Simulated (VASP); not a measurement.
# ZnS (P3m1) in VASP: a series of runs, part 2 of 2

VASP 6.6.1.

### 3 Single point, r2SCAN (the distance across one plane changed)

Contents of POSCAR:

```
ZnS
1.0
   -3.8109987816      0.0000000000      0.0000000000
   -1.9054993908     -3.3004217586      0.0000000000
    0.0000000000      0.0000000000     12.7180000000
Zn S
4 4
Direct
    0.3333333333      0.3333333333      0.8859848247
    0.3333333333      0.3333333333      0.3958134141
    0.6666666667      0.6666666667      0.1507277088
    0.6666666667      0.6666666667      0.6408991194
    0.3333333333      0.3333333333      0.0943579965
    0.3333333333      0.3333333333      0.5845294071
    0.6666666667      0.6666666667      0.3394437018
    0.6666666667      0.6666666667      0.8296151124
```

Contents of INCAR.step1:

```
PREC = Accurate
ENCUT = 520
ISMEAR = 0
SIGMA = 0.05
LREAL = False
LASPH = True
NELM = 60
NBANDS = 46
GGA = PE
ALGO = Normal
EDIFF = 1E-4
LWAVE = True
LCHARG = False
```

Contents of INCAR.step2:

```
PREC = Accurate
ENCUT = 520
EDIFF = 1E-6
ISMEAR = 0
SIGMA = 0.05
LREAL = False
LASPH = True
NELM = 60
ALGO = Normal
ISIF = 2
LWAVE = False
LCHARG = False
METAGGA = R2SCAN
LMIXTAU = True
NBANDS = 46
ISTART = 1
```

Contents of KPOINTS:

```
Automatic mesh
0
Gamma
  7 7 2
```

Potentials or basis: VASP PAW PBE potentials, release 64 (Zn, S).

On the command line:

```
$ cat potpaw_PBE.64/Zn/POTCAR potpaw_PBE.64/S/POTCAR > POTCAR
$ cp INCAR.step1 INCAR
$ mpirun -np 1 vasp_std > vasp.out
$ cp INCAR.step2 INCAR
$ mpirun -np 1 vasp_std > vasp.out
```

OUTCAR:

```text
PREC = Accurate
   ENCUT = 520
   EDIFF = 1E-6
   ISMEAR = 0
   LREAL = False
   LASPH = True
   NELM = 60
   ISIF = 2
   METAGGA = R2SCAN
   ISTART = 1

 ion  position               nearest neighbor table
   1  0.333  0.333  0.886-   8 2.31   8 2.31   8 2.31   5 2.65
   2  0.333  0.333  0.396-   7 2.31   7 2.31   7 2.31   6 2.40
   3  0.667  0.667  0.151-   5 2.31   5 2.31   5 2.31   7 2.40
   4  0.667  0.667  0.641-   6 2.31   6 2.31   6 2.31   8 2.40
   5  0.333  0.333  0.094-   3 2.31   3 2.31   3 2.31   1 2.65
   6  0.333  0.333  0.585-   4 2.31   4 2.31   4 2.31   2 2.40
   7  0.667  0.667  0.339-   2 2.31   2 2.31   2 2.31   3 2.40
   8  0.667  0.667  0.830-   1 2.31   1 2.31   1 2.31   4 2.40

  LATTYP: Found a hexagonal cell.
 ALAT       =     3.8109987816
 C/A-ratio  =     3.3371829090

  Lattice vectors:

 A1 = (   1.9054993908,   3.3004217586,   0.0000000000)
 A2 = (  -3.8109987816,   0.0000000000,   0.0000000000)
 A3 = (   0.0000000000,   0.0000000000,  12.7180000000)

Analysis of symmetry for initial positions (statically):
=====================================================================
 Subroutine PRICEL returns:
 Original cell was already a primitive cell.

 Routine SETGRP: Setting up the symmetry group for a
 hexagonal supercell.

 Subroutine GETGRP returns: Found  6 space group operations
 (whereof  6 operations were pure point group operations)
 out of a pool of 24 trial point group operations.

The static configuration has the point symmetry C_3v.

Analysis of symmetry for dynamics (positions and initial velocities):
=====================================================================
 Subroutine PRICEL returns:
 Original cell was already a primitive cell.

[... 130 lines left out ...]
     AMIX_MAG =   1.60;   BMIX_MAG =  1.00
  volume/ion in A,a.u.               =      20.00       134.94
  Fermi-wavevector in a.u.,A,eV,Ry     =   1.254614  2.370876 21.416320  1.574055
  Thomas-Fermi vector in A             =   2.388410
   LORBIT       =      0    0 simple, 1 ext, 2 COOP (PROOUT), +10 PAW based schemes
   METAGGA = R2SCAN    functional components
   LHFCALC =     F    Hartree Fock is set to
   AEXX    =    0.0000 exact exchange contribution
   IVDW    =     0    specifies the selected vdW correction
   LEPSILON=     F    determine dielectric tensor
   LRPA    =     F    only Hartree local field effects (RPA)
 non-spin polarized calculation
 Gauss-broadening in eV      SIGMA  =   0.05
  energy-cutoff  :      520.00
  volume of cell :      159.97
 maximum number of plane-waves:      4332
   NGX = 15   NGY = 15   NGZ = 47

 number of electron      72.0000011 magnetization

 Free energy of the ion-electron system (eV)
  ---------------------------------------------------
  ext. energy  EPLUGINS =         0.00000000
  ---------------------------------------------------
  free energy    TOTEN  =       -75.24587049 eV

  energy without entropy =      -75.24587049  energy(sigma->0) =      -75.24587049

 E-fermi :   2.0762     XC(G=0): -10.2021

 val. band max:        1.8189876844   @ k =   0.0000   0.0000   0.0000
 cond. band min:       4.3776495929   @ k =   0.0000   0.0000   0.0000
 fundamental gap:      2.5586619085
 Fermi energy:         2.0762136970

 k-point     1 :       0.0000    0.0000    0.0000
  band No.  band energies     occupation
      1     -12.0237      2.00000
      2     -11.6357      2.00000
      3     -11.4014      2.00000
      4     -10.9227      2.00000
      5      -4.9757      2.00000
      6      -4.9757      2.00000
[... 773 lines left out ...]
     45       9.4406      0.00000
     46       9.5274      0.00000

------------------------ aborting loop because EDIFF is reached ----------------------------------------

  FORCE on cell =-STRESS in cart. coord.  units (eV):
  Direction    XX          YY          ZZ          XY          YZ          ZX
  --------------------------------------------------------------------------------------
  -------------------------------------------------------------------------------------
  Total        0.4291816      0.4291816     -3.1348581     -0.0000000      0.0000000      0.0000000
  in kB        4.2985757      4.2985757    -31.3979573     -0.0000000      0.0000000      0.0000000
  external PRESSURE =      -7.6002687 kB  Pullay stress =       0.0000000 kB

 VOLUME and BASIS-vectors are now :
 -----------------------------------------------------------------------------
  energy-cutoff  :      520.00
  volume of cell :      159.97
      direct lattice vectors                 reciprocal lattice vectors
    -3.810998782  0.000000000  0.000000000    -0.262398405  0.151495789  0.000000000
    -1.905499391 -3.300421759  0.000000000     0.000000000 -0.302991579  0.000000000
     0.000000000  0.000000000 12.718000000     0.000000000  0.000000000  0.078628715

 POSITION                                       TOTAL-FORCE (eV/Angst)
 -----------------------------------------------------------------------------------
     -1.90550     -1.10014     11.26796         0.000000     -0.000000      0.816667
     -1.90550     -1.10014      5.03396         0.000000      0.000000      0.171888
     -3.81100     -2.20028      1.91696        -0.000000      0.000000      0.134431
     -3.81100     -2.20028      8.15096         0.000000     -0.000000      0.176080
     -1.90550     -1.10014      1.20004         0.000000      0.000000     -0.986534
     -1.90550     -1.10014      7.43404         0.000000      0.000000     -0.180517
     -3.81100     -2.20028      4.31704         0.000000      0.000000     -0.179224
     -3.81100     -2.20028     10.55104         0.000000      0.000000      0.047208
 -----------------------------------------------------------------------------------
    total drift:                                0.000002      0.000001     -0.079693

  FREE ENERGIE OF THE ION-ELECTRON SYSTEM (eV)
  ---------------------------------------------------
  free  energy   TOTEN  =       -75.2458704884 eV

  energy  without entropy=      -75.2458704884  energy(sigma->0) =      -75.24587049
```

It took 3 min on 1 thread of Intel Xeon 6975P-C (Granite Rapids), shared host; peak memory 0.33 GiB.

Results:

```yaml
Free_energy: -75.2459 eV
Pressure: -0.8 GPa
Largest_force: 0.987 eV/Å
Band_gap_on_the_k_mesh: 2.56 eV
```

Forces in eV/Å, atoms in the order of the input:
```
Zn   0.000  0.000  0.817
Zn   0.000  0.000  0.172
Zn   0.000  0.000  0.134
Zn   0.000  0.000  0.176
S    0.000  0.000 -0.987
S    0.000  0.000 -0.181
S    0.000  0.000 -0.179
S    0.000  0.000  0.047
```

Levels at points of the mesh, in eV from the valence-band top:
| k point | band 32 | band 33 | band 34 | band 35 | band 36 | band 37 | band 38 | band 39 | band 40 | band 41 |
| --- | --- | --- | --- | --- | --- | --- | --- | --- | --- | --- |
| (0.00, 0.00, 0.00) | -0.42 | -0.42 | -0.13 | 0.00 | 0.00 | 2.56 | 3.42 | 3.90 | 4.08 | 6.48 |
| (0.00, 0.00, 0.50) | -0.71 | -0.33 | -0.33 | -0.03 | -0.03 | 3.21 | 3.49 | 3.65 | 3.84 | 6.21 |

Caveat: the cell differs from its parent crystal (the distance across one plane changed); the PAW data sets were made with another functional, which shifts forces and pressure a little.
